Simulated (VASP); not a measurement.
# Pt (Fm-3m) in VASP: single point with r2SCAN

Aim: the single point of Pt with r2SCAN.

Everything below comes from runs of VASP 6.6.1. Logs are shortened: lines on timing, memory, paths and dates and some standing lists are left out, and cuts for length are marked.

**1. The cell of the first run**

Symmetry: Fm-3m, No. 225, cubic system. The conventional cell has a = 3.920 Å, b = 3.920 Å, c = 3.920 Å, α = 90.00°, β = 90.00°, γ = 90.00°. Pt (site symmetry m-3m) has 12 Pt at 2.77 Å within 3.7 Å.

**2. Single point, r2SCAN**

Input file POSCAR:

```
Pt
1.0
    0.0000000000      1.9600000000      1.9600000000
    1.9600000000      0.0000000000      1.9600000000
    1.9600000000      1.9600000000      0.0000000000
Pt
1
Direct
    0.0000000000      0.0000000000      0.0000000000
```

Input file INCAR.step1:

```
SYSTEM = Pt
ALGO = Normal
EDIFF = 1E-5
ENCUT = 550
GGA = PE
GGA_COMPAT = .FALSE.
ISMEAR = -1
LASPH = .TRUE.
LCHARG = .FALSE.
LREAL = .FALSE.
LWAVE = .TRUE.
NBANDS = 11
NELM = 120
PREC = Accurate
SIGMA = 0.05
```

Input file INCAR.step2:

```
SYSTEM = Pt
ALGO = Normal
EDIFF = 1E-6
ENCUT = 550
GGA_COMPAT = .FALSE.
ISIF = 2
ISMEAR = -1
ISTART = 1
LASPH = .TRUE.
LCHARG = .TRUE.
LELF = .TRUE.
LMIXTAU = .TRUE.
LREAL = .FALSE.
LVHAR = .TRUE.
LWAVE = .FALSE.
METAGGA = R2SCAN
NBANDS = 11
NELM = 120
PREC = Accurate
SIGMA = 0.05
```

Input file KPOINTS:

```
k-points
0
G
  13 13 13
  0 0 0
```

Potentials or basis: VASP PAW PBE potentials, release 64 (Pt).

On the command line:

```bash
cat potpaw_PBE.64/Pt/POTCAR > POTCAR
cp INCAR.step1 INCAR
mpirun -np 1 vasp_std > vasp.out
cp INCAR.step2 INCAR
mpirun -np 1 vasp_std > vasp.out
```

OUTCAR:

```text
SYSTEM = Pt
   EDIFF = 1E-6
   ENCUT = 550
   ISIF = 2
   ISMEAR = -1
   ISTART = 1
   LASPH = .TRUE.
   LREAL = .FALSE.
   METAGGA = R2SCAN
   NELM = 120
   PREC = Accurate

 ion  position               nearest neighbor table
   1  0.000  0.000  0.000-

  LATTYP: Found a face centered cubic cell.
 ALAT       =     3.9200000000

  Lattice vectors:

 A1 = (   0.0000000000,   1.9600000000,   1.9600000000)
 A2 = (   1.9600000000,   0.0000000000,   1.9600000000)
 A3 = (   1.9600000000,   1.9600000000,   0.0000000000)

Analysis of symmetry for initial positions (statically):
=====================================================================
 Subroutine PRICEL returns:
 Original cell was already a primitive cell.

 Routine SETGRP: Setting up the symmetry group for a
 face centered cubic supercell.

 Subroutine GETGRP returns: Found 48 space group operations
 (whereof 48 operations were pure point group operations)
 out of a pool of 48 trial point group operations.

The static configuration has the point symmetry O_h .

Analysis of symmetry for dynamics (positions and initial velocities):
=====================================================================
 Subroutine PRICEL returns:
 Original cell was already a primitive cell.

 Routine SETGRP: Setting up the symmetry group for a
 face centered cubic supercell.

 Subroutine GETGRP returns: Found 48 space group operations
 (whereof 48 operations were pure point group operations)
 out of a pool of 48 trial point group operations.

The dynamic configuration has the point symmetry O_h .

 Subroutine INISYM returns: Found 48 space group operations
 (whereof 48 operations are pure point group operations),
 and found     1 'primitive' translations

----------------------------------------------------------------------------------------

                                     Primitive cell

  volume of cell :      15.0591

  direct lattice vectors                    reciprocal lattice vectors
     0.000000000  1.960000000  1.960000000    -0.255102041  0.255102041  0.255102041
     1.960000000  0.000000000  1.960000000     0.255102041 -0.255102041  0.255102041
     1.960000000  1.960000000  0.000000000     0.255102041  0.255102041 -0.255102041

  length of vectors
     2.771858582  2.771858582  2.771858582     0.441849696  0.441849696  0.441849696

  position of ions in fractional coordinates (direct lattice)
     0.000000000  0.000000000  0.000000000

  ion indices of the primitive-cell ions
   primitive index   ion index
                 1           1

[... 77 lines left out ...]
   ISIF   =      2    stress and relaxation
   ISYM   =      2    0-nonsym 1-usesym 2-fastsym
   POTIM  = 0.5000    time-step for ionic-motion
   TEBEG  =    0.0;   TEEND  =   0.0 temperature during run
   PSTRESS=    0.0 pullay stress
   NELECT =      10.0000    total number of electrons
   NUPDOWN=      -1.0000    fix difference up-down
   EMIN   =  10.00;   EMAX   =-10.00  energy-range for DOS
   EFERMI =   0.00;   METHOD = LEGACY
   ISMEAR =    -1;   SIGMA  =   0.05  broadening in eV -4-tet -1-fermi 0-gaus
   EFERMI_NEDOS =   21; number of points for ismear=-14 and -15
   IALGO  =     38    algorithm
   IMIX   =      4    mixing-type and parameters
     AMIX     =   0.40;   BMIX     =  1.00
     AMIX_MAG =   1.60;   BMIX_MAG =  1.00
  volume/ion in A,a.u.               =      15.06       101.62
  Fermi-wavevector in a.u.,A,eV,Ry     =   1.428265  2.699029 27.755077  2.039941
  Thomas-Fermi vector in A             =   2.548345
   LORBIT       =      0    0 simple, 1 ext, 2 COOP (PROOUT), +10 PAW based schemes
   METAGGA = R2SCAN    functional components
   LHFCALC =     F    Hartree Fock is set to
   AEXX    =    0.0000 exact exchange contribution
   IVDW    =     0    specifies the selected vdW correction
   LEPSILON=     F    determine dielectric tensor
   LRPA    =     F    only Hartree local field effects (RPA)
 non-spin polarized calculation
  energy-cutoff  :      550.00
  volume of cell :       15.06
 maximum number of plane-waves:       459
 NGX is ok and might be reduce to    24

 number of electron      10.0000000 magnetization

 Free energy of the ion-electron system (eV)
  ---------------------------------------------------
  ext. energy  EPLUGINS =         0.00000000
  ---------------------------------------------------
  free energy    TOTEN  =       -51.49392645 eV

  energy without entropy =      -51.47660807  energy(sigma->0) =      -51.48526726

 E-fermi :  11.0302     XC(G=0): -14.6503

 val. band max:       11.0117560056   @ k =   0.3846   0.2308   0.0000
 cond. band min:      11.0310254368   @ k =  -0.4615   0.3077   0.0769
 fundamental gap:      0.0192694313
 Fermi energy:        11.0302371039

 k-point     1 :       0.0000    0.0000    0.0000
  band No.  band energies     occupation
      1       0.5268      2.00000
      2       7.1096      2.00000
      3       7.1096      2.00000
      4       7.1096      2.00000
      5       9.2799      2.00000
      6       9.2799      2.00000
      7      26.5208      0.00000
      8      31.7021      0.00000
      9      31.7021      0.00000
     10      31.7021      0.00000
     11      37.5879      0.00000
[... 309 lines left out ...]
 k-point    24 :       0.4615    0.1538    0.0000
  band No.  band energies     occupation
      1       4.1326      2.00000
      2       6.5492      2.00000
      3       7.5407      2.00000
      4       7.7797      2.00000
      5      11.1151      0.30977
      6      12.6230      0.00000
      7      19.0669      0.00000
      8      27.4161      0.00000
      9      29.4609      0.00000
     10      30.4764      0.00000
     11      39.3677      0.00000

 [... further k-points ...]

------------------------ aborting loop because EDIFF is reached ----------------------------------------

  FORCE on cell =-STRESS in cart. coord.  units (eV):
  Direction    XX          YY          ZZ          XY          YZ          ZX
  --------------------------------------------------------------------------------------
  -------------------------------------------------------------------------------------
  Total        0.4821387      0.4821387      0.4821387      0.0000000      0.0000000     -0.0000000
  in kB       51.2960996     51.2960996     51.2960996      0.0000000      0.0000000     -0.0000000
  external PRESSURE =      51.2960996 kB  Pullay stress =       0.0000000 kB

 VOLUME and BASIS-vectors are now :
 -----------------------------------------------------------------------------
  energy-cutoff  :      550.00
  volume of cell :       15.06
      direct lattice vectors                 reciprocal lattice vectors
     0.000000000  1.960000000  1.960000000    -0.255102041  0.255102041  0.255102041
     1.960000000  0.000000000  1.960000000     0.255102041 -0.255102041  0.255102041
     1.960000000  1.960000000  0.000000000     0.255102041  0.255102041 -0.255102041

 POSITION                                       TOTAL-FORCE (eV/Angst)
 -----------------------------------------------------------------------------------
      0.00000      0.00000      0.00000        -0.000000     -0.000000     -0.000000
 -----------------------------------------------------------------------------------
    total drift:                               -0.000000      0.000000     -0.000000

  FREE ENERGIE OF THE ION-ELECTRON SYSTEM (eV)
  ---------------------------------------------------
  free  energy   TOTEN  =       -51.4939264502 eV

  energy  without entropy=      -51.4766080693  energy(sigma->0) =      -51.48526726
```

OUTCAR.step1:

```text
SYSTEM = Pt
   EDIFF = 1E-5
   ENCUT = 550
   GGA = PE
   ISMEAR = -1
   LASPH = .TRUE.
   LREAL = .FALSE.
[... 552 lines left out ...]
 -----------------------------------------------------------------------------------
      0.00000      0.00000      0.00000         0.000000      0.000000      0.000000
 -----------------------------------------------------------------------------------
    total drift:                               -0.000000     -0.000000      0.000000

  FREE ENERGIE OF THE ION-ELECTRON SYSTEM (eV)
  ---------------------------------------------------
  free  energy   TOTEN  =        -6.0814418589 eV

  energy  without entropy=       -6.0634102237  energy(sigma->0) =       -6.07242604
```

OSZICAR.step1:

```text
N       E                     dE             d eps       ncg     rms          rms(c)
DAV:   1     0.414789012243E+02    0.41479E+02   -0.55656E+03  1904   0.888E+02
DAV:   2    -0.582975173224E+01   -0.47309E+02   -0.45211E+02  2103   0.183E+02
DAV:   3    -0.646065536721E+01   -0.63090E+00   -0.62484E+00  2179   0.196E+01
DAV:   4    -0.646312813692E+01   -0.24728E-02   -0.24725E-02  2115   0.146E+00
DAV:   5    -0.646314771740E+01   -0.19580E-04   -0.19580E-04  2160   0.120E-01    0.130E+01
DAV:   6    -0.612558443148E+01    0.33756E+00   -0.74660E-01  1992   0.695E+00    0.687E+00
DAV:   7    -0.608505312157E+01    0.40531E-01   -0.15001E-01  2115   0.303E+00    0.251E+00
DAV:   8    -0.608168112972E+01    0.33720E-02   -0.68895E-03  2022   0.718E-01    0.601E-01
DAV:   9    -0.608143863123E+01    0.24250E-03   -0.21537E-04  2076   0.129E-01    0.473E-02
DAV:  10    -0.608144185894E+01   -0.32277E-05   -0.47889E-06  1295   0.173E-02
   1 F= -.60814419E+01 E0= -.60724260E+01  d E =-.180316E-01
```

Run time: 78 s. Hardware: 1 thread of AMD EPYC (Zen 3), shared host; peak memory 0.12 GiB.

Results:

* Free energy: -51.4939 eV
* Pressure: 5.1 GPa
* Band gap on the k mesh: zero (bands 5 and 6 overlap by 2.32 eV)

Caveat: the cell stands under pressure; the PAW data sets were made with another functional, which shifts forces and pressure a little; spin-orbit coupling is left out, which moves the levels of the heavy elements.
